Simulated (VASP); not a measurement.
# TiAl3 (Pm-3m) in VASP: notebook

The runs below take TiAl3 through single point, relaxation of cell and atoms, with PBE.

Program: VASP 6.6.1. These are calculated values, not measurements. Logs are shortened: lines on timing, memory, paths and dates and some standing lists are left out, and cuts for length are marked.

## Step 1: The cell of the first run

Symmetry: Pm-3m, No. 221, cubic system. Conventional cell: a = 4.053 Å, b = 4.053 Å, c = 4.053 Å, α = 90.00°, β = 90.00°, γ = 90.00°. Within 3.8 Å of Ti (site symmetry m-3m) lie 12 Al at 2.87 Å. Within 3.8 Å of Al (site symmetry 4/mmm) lie 4 Ti at 2.87 Å and 8 Al at 2.87 Å.

## Step 2: Single point, PBE

INCAR

```
SYSTEM = TiAl3
PREC = Accurate ; ENCUT = 520
EDIFF = 1E-6 ; ISMEAR = 0
SIGMA = 0.1 ; LREAL = .False.
LASPH = .True. ; NELM = 80
ALGO = Fast ; ISIF = 2
LWAVE = .False. ; LCHARG = .False.
GGA = PE ; NBANDS = 18
```

KPOINTS

```
Automatic mesh
0
Gamma
  4 4 4
  0 0 0
```

POSCAR

```
TiAl3
1.0
    4.0533639932      0.0000000000      0.0000000000
    0.0000000000      4.0533639932      0.0000000000
    0.0000000000      0.0000000000      4.0533639932
Ti Al
1 3
Direct
    0.0000000000      0.0000000000      0.0000000000
    0.5000000000      0.0000000000      0.5000000000
    0.0000000000      0.5000000000      0.5000000000
    0.5000000000      0.5000000000      0.0000000000
```

Potentials or basis: VASP PAW PBE potentials, release 64 (Ti_sv, Al).

Command:

```sh
$ cat potpaw_PBE.64/Ti_sv/POTCAR potpaw_PBE.64/Al/POTCAR > POTCAR
$ mpirun -np 1 vasp_std > vasp.out
```

OUTCAR:

```text
SYSTEM = TiAl3
   PREC = Accurate
   ENCUT = 520
   EDIFF = 1E-6
   ISMEAR = 0
   LREAL = .False.
   LASPH = .True.
   NELM = 80
   ISIF = 2
   GGA = PE

 ion  position               nearest neighbor table
   1  0.000  0.000  0.000-   2 2.87   3 2.87   4 2.87   2 2.87   3 2.87   3 2.87   4 2.87   3 2.87
                             2 2.87   4 2.87   2 2.87   4 2.87
   2  0.500  0.000  0.500-   1 2.87   3 2.87   4 2.87   1 2.87   4 2.87   3 2.87   4 2.87   4 2.87
                             1 2.87   3 2.87   1 2.87   3 2.87
   3  0.000  0.500  0.500-   1 2.87   2 2.87   4 2.87   1 2.87   4 2.87   1 2.87   2 2.87   1 2.87
                             2 2.87   4 2.87   4 2.87   2 2.87
   4  0.500  0.500  0.000-   1 2.87   2 2.87   3 2.87   2 2.87   3 2.87   1 2.87   2 2.87   2 2.87
                             1 2.87   3 2.87   3 2.87   1 2.87

  LATTYP: Found a simple cubic cell.
 ALAT       =     4.0533639932

  Lattice vectors:

 A1 = (   4.0533639932,   0.0000000000,   0.0000000000)
 A2 = (   0.0000000000,   4.0533639932,   0.0000000000)
 A3 = (   0.0000000000,   0.0000000000,   4.0533639932)

Analysis of symmetry for initial positions (statically):
=====================================================================
 Subroutine PRICEL returns:
 Original cell was already a primitive cell.

 Routine SETGRP: Setting up the symmetry group for a
 simple cubic supercell.

 Subroutine GETGRP returns: Found 48 space group operations
 (whereof 48 operations were pure point group operations)
 out of a pool of 48 trial point group operations.

The static configuration has the point symmetry O_h .

Analysis of symmetry for dynamics (positions and initial velocities):
=====================================================================
 Subroutine PRICEL returns:
 Original cell was already a primitive cell.

 Routine SETGRP: Setting up the symmetry group for a
 simple cubic supercell.

 Subroutine GETGRP returns: Found 48 space group operations
 (whereof 48 operations were pure point group operations)
 out of a pool of 48 trial point group operations.

The dynamic configuration has the point symmetry O_h .

 Subroutine INISYM returns: Found 48 space group operations
 (whereof 48 operations are pure point group operations),
 and found     1 'primitive' translations

----------------------------------------------------------------------------------------

                                     Primitive cell

  volume of cell :      66.5958

  direct lattice vectors                    reciprocal lattice vectors
     4.053363993  0.000000000  0.000000000     0.246708660  0.000000000  0.000000000
     0.000000000  4.053363993  0.000000000     0.000000000  0.246708660  0.000000000
     0.000000000  0.000000000  4.053363993     0.000000000  0.000000000  0.246708660

  length of vectors
     4.053363993  4.053363993  4.053363993     0.246708660  0.246708660  0.246708660

  position of ions in fractional coordinates (direct lattice)
     0.000000000  0.000000000  0.000000000
     0.500000000  0.000000000  0.500000000
     0.000000000  0.500000000  0.500000000
     0.500000000  0.500000000  0.000000000

  ion indices of the primitive-cell ions
   primitive index   ion index
                 1           1
                 2           2
                 3           3
                 4           4

----------------------------------------------------------------------------------------

 KPOINTS: Automatic mesh

Automatic generation of k-mesh.
 Grid dimensions read from file:
 generate k-points for:    4    4    4

 Generating k-lattice:

  Cartesian coordinates                     Fractional coordinates (reciprocal lattice)
     0.061677165  0.000000000  0.000000000     0.250000000  0.000000000  0.000000000
     0.000000000  0.061677165  0.000000000     0.000000000  0.250000000  0.000000000
     0.000000000  0.000000000  0.061677165     0.000000000  0.000000000  0.250000000

  Length of vectors
     0.061677165  0.061677165  0.061677165

  Shift w.r.t. Gamma in fractional coordinates (k-lattice)
     0.000000000  0.000000000  0.000000000

 Subroutine IBZKPT returns following result:
 ===========================================

 Found     10 irreducible k-points:

 Following reciprocal coordinates:
            Coordinates               Weight
  0.000000  0.000000  0.000000      1.000000
  0.250000  0.000000  0.000000      6.000000
  0.500000  0.000000  0.000000      3.000000
  0.250000  0.250000  0.000000     12.000000
  0.500000  0.250000  0.000000     12.000000
  0.500000  0.500000  0.000000      3.000000
  0.250000  0.250000  0.250000      8.000000
  0.500000  0.250000  0.250000     12.000000
  0.500000  0.500000  0.250000      6.000000
  0.500000  0.500000  0.500000      1.000000
   k-points           NKPTS =     10   k-points in BZ     NKDIM =     10   number of bands    NBANDS=     18
   number of dos      NEDOS =    301   number of ions     NIONS =      4
   total plane-waves  NPLWV =  27000
   dimension x,y,z NGX =    30 NGY =   30 NGZ =   30
   dimension x,y,z NGXF=    60 NGYF=   60 NGZF=   60
   ions per type =               1   3
   NGX,Y,Z   is equivalent  to a cutoff of  12.30, 12.30, 12.30 a.u.
   NGXF,Y,Z  is equivalent  to a cutoff of  24.61, 24.61, 24.61 a.u.
 SYSTEM =  TiAl3
   PREC   = accura    normal or accurate (medium, high low for compatibility)
   ISTART =      0    job   : 0-new  1-cont  2-samecut
   ICHARG =      2    charge: 1-file 2-atom 10-const
   ISPIN  =      1    spin polarized calculation?
   LNONCOLLINEAR =      F non collinear calculations
   LSORBIT =      F    spin-orbit coupling
   LASPH  =      T    aspherical Exc in radial PAW
   ENCUT  =  520.0 eV  38.22 Ry    6.18 a.u.   7.54  7.54  7.54*2*pi/ulx,y,z
   NELM   =     80;   NELMIN=  2; NELMDL= -5     # of ELM steps
   EDIFF  = 0.1E-05   stopping-criterion for ELM
   LREAL  =      F    real-space projection
   EDIFFG = 0.1E-04   stopping-criterion for IOM
   NSW    =      0    number of steps for IOM
   IBRION =     -1    ionic relax: 0-MD 1-quasi-New 2-CG
   NFREE  =      0    steps in history (QN), initial steepest desc. (CG)
   ISIF   =      2    stress and relaxation
   ISYM   =      2    0-nonsym 1-usesym 2-fastsym
   POTIM  = 0.5000    time-step for ionic-motion
   TEBEG  =    0.0;   TEEND  =   0.0 temperature during run
   PSTRESS=    0.0 pullay stress
   NELECT =      21.0000    total number of electrons
   NUPDOWN=      -1.0000    fix difference up-down
   EMIN   =  10.00;   EMAX   =-10.00  energy-range for DOS
   EFERMI =   0.00;   METHOD = LEGACY
   ISMEAR =     0;   SIGMA  =   0.10  broadening in eV -4-tet -1-fermi 0-gaus
   EFERMI_NEDOS =   21; number of points for ismear=-14 and -15
   IALGO  =     68    algorithm
   IMIX   =      4    mixing-type and parameters
     AMIX     =   0.40;   BMIX     =  1.00
     AMIX_MAG =   1.60;   BMIX_MAG =  1.00
  volume/ion in A,a.u.               =      16.65       112.35
  Fermi-wavevector in a.u.,A,eV,Ry     =   1.114292  2.105706 16.893627  1.241647
  Thomas-Fermi vector in A             =   2.250885
   LORBIT       =      0    0 simple, 1 ext, 2 COOP (PROOUT), +10 PAW based schemes
   GGA     = PE    functional components
   LHFCALC =     F    Hartree Fock is set to
   AEXX    =    0.0000 exact exchange contribution
   IVDW    =     0    specifies the selected vdW correction
   LEPSILON=     F    determine dielectric tensor
   LRPA    =     F    only Hartree local field effects (RPA)
 non-spin polarized calculation
 RMM-DIIS sequential band-by-band and
 Gauss-broadening in eV      SIGMA  =   0.10
  energy-cutoff  :      520.00
  volume of cell :       66.60
 maximum number of plane-waves:      1856
   NGX = 15   NGY = 15   NGZ = 15

 number of electron      21.0000001 magnetization

 Free energy of the ion-electron system (eV)
  ---------------------------------------------------
  ext. energy  EPLUGINS =         0.00000000
  ---------------------------------------------------
  free energy    TOTEN  =       -20.53049625 eV

  energy without entropy =      -20.51902386  energy(sigma->0) =      -20.52476005

 E-fermi :   8.4932     XC(G=0): -10.5398

 val. band max:        8.4921753994   @ k =   0.0000   0.0000   0.0000
 cond. band min:       8.5946966411   @ k =   0.2500   0.0000   0.0000
 fundamental gap:      0.1025212417
 Fermi energy:         8.4932499256

 k-point     1 :       0.0000    0.0000    0.0000
  band No.  band energies     occupation
      1     -48.7914      2.00000
      2     -25.0744      2.00000
      3     -25.0744      2.00000
      4     -25.0744      2.00000
      5      -2.0601      2.00000
      6       5.3906      2.00000
[... 10 lines left out ...]
     17      13.6932      0.00000
     18      13.6932      0.00000

 k-point     2 :       0.2500    0.0000    0.0000
  band No.  band energies     occupation
      1     -48.7911      2.00000
      2     -25.0814      2.00000
      3     -25.0739      2.00000
      4     -25.0739      2.00000
      5      -1.4916      2.00000
      6       2.8844      2.00000
[... 10 lines left out ...]
     17      12.5269      0.00000
     18      13.3040      0.00000

 k-point     3 :       0.5000    0.0000    0.0000
  band No.  band energies     occupation
      1     -48.7909      2.00000
      2     -25.0884      2.00000
      3     -25.0734      2.00000
      4     -25.0734      2.00000
      5      -0.1654      2.00000
      6       0.6342      2.00000
[... 10 lines left out ...]
     17      11.2100      0.00000
     18      13.0746      0.00000

 k-point     4 :       0.2500    0.2500    0.0000
  band No.  band energies     occupation
      1     -48.7909      2.00000
      2     -25.0809      2.00000
      3     -25.0806      2.00000
      4     -25.0734      2.00000
      5      -0.9398      2.00000
      6       3.2534      2.00000
[... 81 lines left out ...]
      4     -25.0793      2.00000
      5       0.7971      2.00000
      6       1.7185      2.00000
[... 10 lines left out ...]
     17      12.9655      0.00000
     18      13.7644      0.00000

 k-point     9 :       0.5000    0.5000    0.2500
  band No.  band energies     occupation
      1     -48.7902      2.00000
      2     -25.0859      2.00000
      3     -25.0859      2.00000
      4     -25.0787      2.00000
      5       1.8885      2.00000
      6       2.7216      2.00000
[... 10 lines left out ...]
     17      11.0833      0.00000
     18      15.4268      0.00000

 k-point    10 :       0.5000    0.5000    0.5000
  band No.  band energies     occupation
      1     -48.7899      2.00000
      2     -25.0851      2.00000
      3     -25.0851      2.00000
      4     -25.0851      2.00000
      5       3.3328      2.00000
      6       3.3328      2.00000
[... 10 lines left out ...]
     17      10.8066      0.00000
     18      19.5565      0.00000

------------------------ aborting loop because EDIFF is reached ----------------------------------------

  FORCE on cell =-STRESS in cart. coord.  units (eV):
  Direction    XX          YY          ZZ          XY          YZ          ZX
  --------------------------------------------------------------------------------------
  -------------------------------------------------------------------------------------
  Total       -2.1326866     -2.1326866     -2.1326866     -0.0000000     -0.0000000      0.0000000
  in kB      -51.3086758    -51.3086758    -51.3086758     -0.0000000     -0.0000000      0.0000000
  external PRESSURE =     -51.3086758 kB  Pullay stress =       0.0000000 kB

 VOLUME and BASIS-vectors are now :
 -----------------------------------------------------------------------------
  energy-cutoff  :      520.00
  volume of cell :       66.60
      direct lattice vectors                 reciprocal lattice vectors
     4.053363993  0.000000000  0.000000000     0.246708660  0.000000000  0.000000000
     0.000000000  4.053363993  0.000000000     0.000000000  0.246708660  0.000000000
     0.000000000  0.000000000  4.053363993     0.000000000  0.000000000  0.246708660

 POSITION                                       TOTAL-FORCE (eV/Angst)
 -----------------------------------------------------------------------------------
      0.00000      0.00000      0.00000         0.000000      0.000000      0.000000
      2.02668      0.00000      2.02668         0.000000      0.000000      0.000000
      0.00000      2.02668      2.02668         0.000000      0.000000      0.000000
      2.02668      2.02668      0.00000         0.000000      0.000000      0.000000
 -----------------------------------------------------------------------------------
    total drift:                                0.000000      0.000000     -0.000000

  FREE ENERGIE OF THE ION-ELECTRON SYSTEM (eV)
  ---------------------------------------------------
  free  energy   TOTEN  =       -20.5304962526 eV

  energy  without entropy=      -20.5190238557  energy(sigma->0) =      -20.52476005
```

It took 18 s on 1 thread of Intel Xeon Platinum 8488C (Sapphire Rapids), shared host; peak memory 0.16 GiB.

Results:

```
Free energy : -20.5305 eV
Pressure    : -5.1 GPa
```

Caveat: the k points lie up to 0.39 Å⁻¹ apart.

## Step 3: Single point, PBE

This run uses another cell than the first one, of 15.76 Å³/atom, 0.947 times its volume.

INCAR

```
PREC = Accurate
ENCUT = 520
EDIFF = 1E-6
ISMEAR = 0
SIGMA = 0.1
LREAL = False
LASPH = True
NELM = 60
ALGO = Normal
ISIF = 2
LWAVE = False
LCHARG = False
GGA = PE
NBANDS = 18
```

KPOINTS

```
Automatic mesh
0
Gamma
  10 10 10
```

POSCAR

```
TiAl3
1.0
    3.9800837005      0.0000000000      0.0000000000
    0.0000000000      3.9800837005      0.0000000000
    0.0000000000      0.0000000000      3.9800837005
Ti Al
1 3
Direct
    0.0000000000      0.0000000000      0.0000000000
    0.5000000000      0.0000000000      0.5000000000
    0.0000000000      0.5000000000      0.5000000000
    0.5000000000      0.5000000000      0.0000000000
```

Potentials or basis: VASP PAW PBE potentials, release 64 (Ti_sv, Al).

Command:

```sh
$ cat potpaw_PBE.64/Ti_sv/POTCAR potpaw_PBE.64/Al/POTCAR > POTCAR
$ mpirun -np 1 vasp_std > vasp.out
```

Wall time 36 s (1 thread of Intel Xeon Platinum 8488C (Sapphire Rapids), shared host); peak memory 0.2 GiB.

It converged, with:

| Property | Result |
| --- | --- |
| Free energy | -20.5552 eV |
| Pressure | -0.2 GPa |

Levels at points of the mesh, in eV from the Fermi level:
| k point | band 7 | band 8 | band 9 | band 10 | band 11 | band 12 | band 13 | band 14 |
| --- | --- | --- | --- | --- | --- | --- | --- | --- |
| (0.00, 0.00, 0.00) | -3.09 | -2.19 | -2.19 | -2.19 | 0.13 | 0.13 | 0.13 | 0.71 |
| (0.50, 0.00, 0.00) | -2.26 | -2.26 | -2.16 | 0.37 | 0.69 | 0.69 | 0.91 | 1.00 |
| (0.50, 0.50, 0.00) | -6.13 | -5.02 | -1.27 | -1.27 | 0.59 | 0.85 | 1.06 | 1.11 |
| (0.50, 0.50, 0.50) | -5.15 | -4.95 | -3.51 | -3.51 | -3.51 | 0.15 | 1.17 | 1.17 |

## Step 4: Relaxation of cell and atoms, PBE

INCAR

```
SYSTEM = TiAl3
ALGO = Fast
EDIFF = 1E-6
EDIFFG = -0.01
ENCUT = 600
GGA = PE
IBRION = 2
ISIF = 3
ISMEAR = 0
LASPH = .True.
LCHARG = .False.
LREAL = .False.
LWAVE = .False.
NELM = 80
NSW = 80
PREC = Accurate
SIGMA = 0.1
```

KPOINTS

```
k-points
0
Gamma
  10 10 10
  0 0 0
```

POSCAR

```
TiAl3
1.0
    4.0533639932      0.0000000000      0.0000000000
    0.0000000000      4.0533639932      0.0000000000
    0.0000000000      0.0000000000      4.0533639932
Ti Al
1 3
Direct
    0.0000000000      0.0000000000      0.0000000000
    0.5000000000      0.0000000000      0.5000000000
    0.0000000000      0.5000000000      0.5000000000
    0.5000000000      0.5000000000      0.0000000000
```

Command:

```sh
$ cat potpaw_PBE.64/Ti_sv/POTCAR potpaw_PBE.64/Al/POTCAR > POTCAR
$ mpirun -np 1 vasp_std > vasp.out
```

Run time: 2.7 min. Hardware: 1 thread of Intel Xeon 6975P-C (Granite Rapids), shared host; peak memory 0.22 GiB.

The run converged. Its results:

* Free energy: -20.5563 eV
* Relaxed volume: 15.75 Å³/atom
* Relaxed cell: a = 3.979 Å, b = 3.979 Å, c = 3.979 Å, α = 90.00°, β = 90.00°, γ = 90.00°
* Space group after relaxing (to 0.05 Å): Pm-3m (No. 221)
* Energy gained by relaxing: 15.3 meV/atom
* Ionic steps: 3
* Pressure after relaxing: 0.0 GPa

The path:
```csv
step,energy change (eV),largest force (eV/Å),pressure (GPa),volume (Å³)
1,0.0000,0.0000,-5.24,66.60
2,-0.0485,0.0000,2.75,61.48
3,-0.0614,0.0000,-0.05,63.02
```

Final structure:
```cif
data_structure
_symmetry_space_group_name_H-M 'P 1'
_symmetry_Int_Tables_number 1
_cell_length_a 3.9794
_cell_length_b 3.9794
_cell_length_c 3.9794
_cell_angle_alpha 90.000
_cell_angle_beta 90.000
_cell_angle_gamma 90.000
_cell_volume 63.02
loop_
_atom_site_label
_atom_site_type_symbol
_atom_site_fract_x
_atom_site_fract_y
_atom_site_fract_z
_atom_site_occupancy
Ti1 Ti 0.00000 0.00000 0.00000 1
Al1 Al 0.50000 0.00000 0.50000 1
Al2 Al 0.00000 0.50000 0.50000 1
Al3 Al 0.50000 0.50000 0.00000 1
```

Levels at points of the mesh, in eV from the Fermi level:
```
           k point  band 6  band 7  band 8  band 9  band 10  band 11  band 12  band 13  band 14
(0.00, 0.00, 0.00)   -3.09   -3.09   -2.19   -2.19    -2.19     0.13     0.13     0.13     0.73
(0.50, 0.00, 0.00)   -7.96   -2.26   -2.26   -2.16     0.37     0.69     0.69     1.00     1.20
(0.50, 0.50, 0.00)   -6.14   -6.14   -5.02   -1.27    -1.27     0.59     0.85     1.06     1.11
(0.50, 0.50, 0.50)   -5.16   -5.16   -4.95   -3.52    -3.52    -3.52     0.16     1.17     1.17
```

## Step 5: The runs side by side

| task | cell | k mesh | cutoff (eV) | gap on the mesh (eV) | pressure (GPa) |
| --- | --- | --- | --- | --- | --- |
| single point | a = 4.053 Å, 4 atoms | 4 × 4 × 4 | 520 | none | -5.1 |
| single point | a = 3.980 Å, 4 atoms | 10 × 10 × 10 | 520 | none | -0.2 |
| relaxation of cell and atoms | relaxed from a = 4.053 Å, 4 atoms | 10 × 10 × 10 | 600 | none | 0.0 |

Alike in all rows: level PBE; potentials or basis VASP PAW PBE potentials, release 64 (Ti_sv, Al); no spin polarisation; smearing gaussian 0.1 eV.

Caveats: some runs use coarse meshes.

Absolute energies hang on the potentials; compare differences alone.
